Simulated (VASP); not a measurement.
# Au in VASP: single point with PBE+D3(BJ)

Aim: the single point of Au with PBE+D3(BJ).

Program: VASP 6.6.1. These are calculated values, not measurements. Logs are shortened: lines on timing, memory, paths and dates and some standing lists are left out, and cuts for length are marked.

**1. The cell of the first run**

The cell holds a slab with vacuum, 3 atoms: a = 2.901 Å, b = 2.901 Å, c = 28.638 Å, α = 90.00°, β = 90.00°, γ = 120.00°.

**2. Single point, PBE+D3(BJ)**

File INCAR:

```
SYSTEM = Au
PREC     = Accurate       ! precision mode
ENCUT    = 400            ! plane-wave cutoff, eV
EDIFF    = 1E-6           ! SCF threshold, eV
ISMEAR   = 1              ! smearing method
SIGMA    = 0.1            ! smearing width, eV
LREAL    = .False.        ! projectors in reciprocal space
LASPH    = .True.         ! aspherical terms in the spheres
NELM     = 120            ! most SCF steps
ALGO     = Normal         ! electronic algorithm
ISIF     = 2              ! what is computed and relaxed
LWAVE    = .False.        ! write WAVECAR
LCHARG   = .False.        ! write CHGCAR
LDIPOL   = .True.       
IDIPOL   = 3            
DIPOL    = 0.5 0.5 0.328
GGA      = PE             ! functional
IVDW     = 12             ! dispersion correction
NBANDS   = 24             ! bands
GGA_COMPAT= .False.      
NELMDL   = -8
```

File KPOINTS:

```
regular mesh
0
Gamma
  15 15 1
  0 0 0
```

File POSCAR:

```
Au
1.0
    2.9014182097     -0.0000000290      0.0000000000
   -1.4507090797      2.5127018911      0.0000000000
    0.0000000000      0.0000000000     28.6380180325
Au
3
Direct
    0.0000000000      0.0000000000      0.2444303231
    0.6666666667      0.3333333333      0.3283419481
    0.3333333333      0.6666666667      0.4117203786
```

Potentials or basis: VASP PAW PBE potentials, release 64 (Au).

On the command line:

```bash
$ cat potpaw_PBE.64/Au/POTCAR > POTCAR
$ mpirun -np 1 vasp_std > vasp.out
```

OUTCAR:

```text
SYSTEM = Au
   PREC = Accurate
   ENCUT = 400
   EDIFF = 1E-6
   ISMEAR = 1
   LREAL = .False.
   LASPH = .True.
   NELM = 120
   ISIF = 2
   GGA = PE
   IVDW = 12
   NELMDL = -8
 IVDW          = 12

 ion  position               nearest neighbor table
   1  0.000  0.000  0.244-   2 2.93   2 2.93   2 2.93
   2  0.667  0.333  0.328-   3 2.92   3 2.92   3 2.92   1 2.93   1 2.93   1 2.93
   3  0.333  0.667  0.412-   2 2.92   2 2.92   2 2.92

  LATTYP: Found a hexagonal cell.
 ALAT       =     2.9014182097
 C/A-ratio  =     9.8703516566

  Lattice vectors:

 A1 = (   2.9014182097,  -0.0000000290,   0.0000000000)
 A2 = (  -1.4507090797,   2.5127018911,   0.0000000000)
 A3 = (   0.0000000000,   0.0000000000,  28.6380180325)

Analysis of symmetry for initial positions (statically):
=====================================================================
 Subroutine PRICEL returns:
 Original cell was already a primitive cell.

 Routine SETGRP: Setting up the symmetry group for a
 hexagonal supercell.

 Subroutine GETGRP returns: Found  6 space group operations
 (whereof  6 operations were pure point group operations)
 out of a pool of 24 trial point group operations.

The static configuration has the point symmetry C_3v.

Analysis of symmetry for dynamics (positions and initial velocities):
=====================================================================
 Subroutine PRICEL returns:
 Original cell was already a primitive cell.

 Routine SETGRP: Setting up the symmetry group for a
 hexagonal supercell.

 Subroutine GETGRP returns: Found  6 space group operations
 (whereof  6 operations were pure point group operations)
 out of a pool of 24 trial point group operations.

The dynamic configuration has the point symmetry C_3v.

 Subroutine INISYM returns: Found  6 space group operations
 (whereof  6 operations are pure point group operations),
 and found     1 'primitive' translations

----------------------------------------------------------------------------------------

                                     Primitive cell

  volume of cell :     208.7826

  direct lattice vectors                    reciprocal lattice vectors
     2.901418210 -0.000000029  0.000000000     0.344659037  0.198988983  0.000000000
    -1.450709080  2.512701891  0.000000000     0.000000004  0.397977973  0.000000000
     0.000000000  0.000000000 28.638018032     0.000000000  0.000000000  0.034918618

  length of vectors
     2.901418210  2.901418210 28.638018032     0.397977973  0.397977973  0.034918618

  position of ions in fractional coordinates (direct lattice)
     0.000000000  0.000000000  0.244430323
     0.666666667  0.333333333  0.328341948
     0.333333333  0.666666667  0.411720379

  ion indices of the primitive-cell ions
   primitive index   ion index
                 1           1
                 2           2
                 3           3

----------------------------------------------------------------------------------------

 KPOINTS: regular mesh

Automatic generation of k-mesh.
 Grid dimensions read from file:
 generate k-points for:   15   15    1

 Generating k-lattice:

  Cartesian coordinates                     Fractional coordinates (reciprocal lattice)
     0.022977269  0.013265932  0.000000000     0.066666667  0.000000000  0.000000000
     0.000000000  0.026531865  0.000000000    -0.000000000  0.066666667  0.000000000
     0.000000000  0.000000000  0.034918618     0.000000000  0.000000000  1.000000000

  Length of vectors
     0.026531865  0.026531865  0.034918618

  Shift w.r.t. Gamma in fractional coordinates (k-lattice)
     0.000000000  0.000000000  0.000000000

 Subroutine IBZKPT returns following result:
 ===========================================

 Found     27 irreducible k-points:

 Following reciprocal coordinates:
            Coordinates               Weight
  0.000000  0.000000  0.000000      1.000000
  0.066667  0.000000  0.000000      6.000000
  0.133333  0.000000  0.000000      6.000000
  0.200000 -0.000000  0.000000      6.000000
  0.266667  0.000000  0.000000      6.000000
  0.333333  0.000000  0.000000      6.000000
[... 16 lines left out ...]
  0.333333  0.200000  0.000000     12.000000
  0.400000  0.200000  0.000000      6.000000
 [... further k-points ...]
   k-points           NKPTS =     27   k-points in BZ     NKDIM =     27   number of bands    NBANDS=     24
   number of dos      NEDOS =    301   number of ions     NIONS =      3
   total plane-waves  NPLWV =  76800
   dimension x,y,z NGX =    20 NGY =   20 NGZ =  192
   dimension x,y,z NGXF=    40 NGYF=   40 NGZF=  384
   ions per type =               3
   NGX,Y,Z   is equivalent  to a cutoff of  11.46, 11.46, 11.15 a.u.
   NGXF,Y,Z  is equivalent  to a cutoff of  22.92, 22.92, 22.29 a.u.
 SYSTEM =  Au
   PREC   = accura    normal or accurate (medium, high low for compatibility)
   ISTART =      0    job   : 0-new  1-cont  2-samecut
   ICHARG =      2    charge: 1-file 2-atom 10-const
   ISPIN  =      1    spin polarized calculation?
   LNONCOLLINEAR =      F non collinear calculations
   LSORBIT =      F    spin-orbit coupling
   LASPH  =      T    aspherical Exc in radial PAW
   ENCUT  =  400.0 eV  29.40 Ry    5.42 a.u.   4.73  4.73 46.70*2*pi/ulx,y,z
   NELM   =    120;   NELMIN=  2; NELMDL= -8     # of ELM steps
   EDIFF  = 0.1E-05   stopping-criterion for ELM
   LREAL  =      F    real-space projection
   EDIFFG = 0.1E-04   stopping-criterion for IOM
   NSW    =      0    number of steps for IOM
   IBRION =     -1    ionic relax: 0-MD 1-quasi-New 2-CG
   NFREE  =      0    steps in history (QN), initial steepest desc. (CG)
   ISIF   =      2    stress and relaxation
   ISYM   =      2    0-nonsym 1-usesym 2-fastsym
   POTIM  = 0.5000    time-step for ionic-motion
   TEBEG  =    0.0;   TEEND  =   0.0 temperature during run
   PSTRESS=    0.0 pullay stress
   NELECT =      33.0000    total number of electrons
   NUPDOWN=      -1.0000    fix difference up-down
   EMIN   =  10.00;   EMAX   =-10.00  energy-range for DOS
   EFERMI =   0.00;   METHOD = LEGACY
   ISMEAR =     1;   SIGMA  =   0.10  broadening in eV -4-tet -1-fermi 0-gaus
   EFERMI_NEDOS =   21; number of points for ismear=-14 and -15
   IALGO  =     38    algorithm
   IMIX   =      4    mixing-type and parameters
     AMIX     =   0.40;   BMIX     =  1.00
     AMIX_MAG =   1.60;   BMIX_MAG =  1.00
  volume/ion in A,a.u.               =      69.59       469.64
  Fermi-wavevector in a.u.,A,eV,Ry     =   0.885146  1.672683 10.659930  0.783483
  Thomas-Fermi vector in A             =   2.006140
   LORBIT       =      0    0 simple, 1 ext, 2 COOP (PROOUT), +10 PAW based schemes
   GGA     = PE    functional components
   LHFCALC =     F    Hartree Fock is set to
   AEXX    =    0.0000 exact exchange contribution
   IVDW    =    12    specifies the selected vdW correction
   LEPSILON=     F    determine dielectric tensor
   LRPA    =     F    only Hartree local field effects (RPA)
 non-spin polarized calculation
 Methfessel and Paxton  Order N= 1 SIGMA  =   0.10
  energy-cutoff  :      400.00
  volume of cell :      208.78
 maximum number of plane-waves:      3825
 NGX is ok and might be reduce to    20

 dipolmoment           0.000000      0.000000      0.003653 electrons x Angstroem

 number of electron      33.0000008 magnetization

 dipolmoment           0.000000      0.000000     -0.000252 electrons x Angstroem

 Free energy of the ion-electron system (eV)
  ---------------------------------------------------
  ext. energy  EPLUGINS =         0.00000000
  ---------------------------------------------------
  free energy    TOTEN  =        -9.06209301 eV

  energy without entropy =       -9.06056753  energy(sigma->0) =       -9.06158452

 E-fermi :  -1.6399     XC(G=0):  -3.7426

 val. band max:       -1.6552619995   @ k =   0.1333   0.1333   0.0000
 cond. band min:      -1.5887801805   @ k =   0.2000   0.0667   0.0000
 fundamental gap:      0.0664818190
 Fermi energy:        -1.6399058713

 k-point     1 :       0.0000    0.0000    0.0000
  band No.  band energies     occupation
      1     -10.3824      2.00000
      2      -8.8756      2.00000
      3      -8.4469      2.00000
      4      -6.0614      2.00000
      5      -5.9127      2.00000
      6      -5.9127      2.00000
[... 16 lines left out ...]
     23       4.3469      0.00000
     24       4.5528      0.00000

 k-point     2 :       0.0667    0.0000    0.0000
  band No.  band energies     occupation
      1     -10.2478      2.00000
      2      -8.7400      2.00000
      3      -8.3253      2.00000
      4      -6.0561      2.00000
      5      -6.0069      2.00000
      6      -5.8406      2.00000
[... 16 lines left out ...]
     23       4.4545      0.00000
     24       4.6457      0.00000

 k-point     3 :       0.1333    0.0000    0.0000
  band No.  band energies     occupation
      1      -9.8604      2.00000
      2      -8.3618      2.00000
      3      -7.9908      2.00000
      4      -6.2491      2.00000
      5      -6.1124      2.00000
      6      -5.9936      2.00000
[... 16 lines left out ...]
     23       4.7769      0.00000
     24       4.9276      0.00000

 k-point     4 :       0.2000   -0.0000    0.0000
  band No.  band energies     occupation
      1      -9.2822      2.00000
      2      -7.8779      2.00000
      3      -7.5679      2.00000
      4      -6.5285      2.00000
      5      -6.3089      2.00000
      6      -5.9604      2.00000
[... 16 lines left out ...]
     23       5.3115      0.00000
     24       5.4065      0.00000

 k-point     5 :       0.2667    0.0000    0.0000
  band No.  band energies     occupation
      1      -8.6620      2.00000
      2      -7.6249      2.00000
      3      -7.3331      2.00000
      4      -6.8190      2.00000
      5      -6.2755      2.00000
      6      -5.9788      2.00000
[... 16 lines left out ...]
     23       6.0340      0.00000
     24       6.0955      0.00000

 k-point     6 :       0.3333    0.0000    0.0000
  band No.  band energies     occupation
      1      -8.2384      2.00000
      2      -7.6765      2.00000
      3      -7.3895      2.00000
      4      -7.0968      2.00000
      5      -6.2063      2.00000
      6      -5.9544      2.00000
[... 16 lines left out ...]
     23       6.2205      0.00000
     24       6.7925      0.00000
[... 379 lines left out ...]
 k-point    21 :       0.2000    0.2000    0.0000
  band No.  band energies     occupation
      1      -7.7916      2.00000
      2      -7.2620      2.00000
      3      -6.8705      2.00000
      4      -6.7303      2.00000
      5      -6.2787      2.00000
      6      -6.1767      2.00000
[... 16 lines left out ...]
     23       6.5310      0.00000
     24       6.9144      0.00000

 k-point    22 :       0.2667    0.2000    0.0000
  band No.  band energies     occupation
      1      -7.4743      2.00000
      2      -7.3141      2.00000
      3      -7.0077      2.00000
      4      -6.5783      2.00000
      5      -6.3254      2.00000
      6      -6.2413      2.00000
[... 16 lines left out ...]
     23       6.6870      0.00000
     24       7.3752      0.00000

 k-point    23 :       0.3333    0.2000    0.0000
  band No.  band energies     occupation
      1      -7.3926      2.00000
      2      -7.3656      2.00000
      3      -7.1021      2.00000
      4      -6.6353      2.00000
      5      -6.4027      2.00000
      6      -6.0626      2.00000
[... 16 lines left out ...]
     23       7.4593      0.00000
     24       7.7534      0.00000

 k-point    24 :       0.4000    0.2000    0.0000
  band No.  band energies     occupation
      1      -7.3930      2.00000
      2      -7.3793      2.00000
      3      -7.1298      2.00000
      4      -6.6729      2.00000
      5      -6.4317      2.00000
      6      -5.9719      2.00000
[... 16 lines left out ...]
     23       7.5978      0.00000
     24       7.8709      0.00000

 [... further k-points ...]

------------------------ aborting loop because EDIFF is reached ----------------------------------------

 vacuum level on the upper side and lower side of the slab       (xc-potential included)        -0.204        -0.199

 Edisp (eV)   -1.33249

 E8    (eV) :    -0.6260

  FORCE on cell =-STRESS in cart. coord.  units (eV):
  Direction    XX          YY          ZZ          XY          YZ          ZX
  --------------------------------------------------------------------------------------
  -------------------------------------------------------------------------------------
  Total      -2.53530    -2.53530    -0.05447    -0.00000     0.00000     0.00000
  in kB     -19.45566   -19.45566    -0.41800    -0.00000     0.00000     0.00000
  external pressure =      -13.11 kB  Pullay stress =        0.00 kB

 VOLUME and BASIS-vectors are now :
 -----------------------------------------------------------------------------
  energy-cutoff  :      400.00
  volume of cell :      208.78
      direct lattice vectors                 reciprocal lattice vectors
     2.901418210 -0.000000029  0.000000000     0.344659037  0.198988983  0.000000000
    -1.450709080  2.512701891  0.000000000     0.000000004  0.397977973  0.000000000
     0.000000000  0.000000000 28.638018032     0.000000000  0.000000000  0.034918618

 POSITION                                       TOTAL-FORCE (eV/Angst)
 -----------------------------------------------------------------------------------
      0.00000      0.00000      7.00000        -0.000000      0.000000      0.030771
      1.45071      0.83757      9.40306         0.000000     -0.000000     -0.055328
      0.00000      1.67513     11.79086         0.000000      0.000000      0.024557
 -----------------------------------------------------------------------------------
    total drift:                               -0.000000     -0.000000      0.000116

  FREE ENERGIE OF THE ION-ELECTRON SYSTEM (eV)
  ---------------------------------------------------
  free  energy   TOTEN  =       -10.3945871410 eV

  energy  without entropy=      -10.3930616571  energy(sigma->0) =      -10.39407865

 vacuum level on the upper side and lower side of the slab         3.377         3.381
```

Wall time 2.3 min (1 thread of Intel Xeon 8481C, shared host); peak memory 0.28 GiB.

What came out:

| Item | Value |
| --- | --- |
| Free energy | -10.3946 eV |
| Largest force | 0.055 eV/Å |
| Band gap on the k mesh | zero (an odd number of electrons rules out a gap without spin polarisation) |
| Dispersion energy per atom | -0.444 eV |

Forces in eV/Å, atoms in the order of the input:
```
Au   0.000  0.000  0.031
Au   0.000  0.000 -0.055
Au   0.000  0.000  0.025
```

Levels at points of the mesh, in eV from the Fermi level:
```
           k point  band 15  band 16  band 17  band 18  band 19  band 20
(0.00, 0.00, 0.00)    -2.40    -1.92    -1.92    -1.56     0.41     4.65
```

Caveat: spin-orbit coupling is left out, which moves the levels of the heavy elements.

The gap in the log of VASP goes by the Fermi energy; the results here count the filled bands.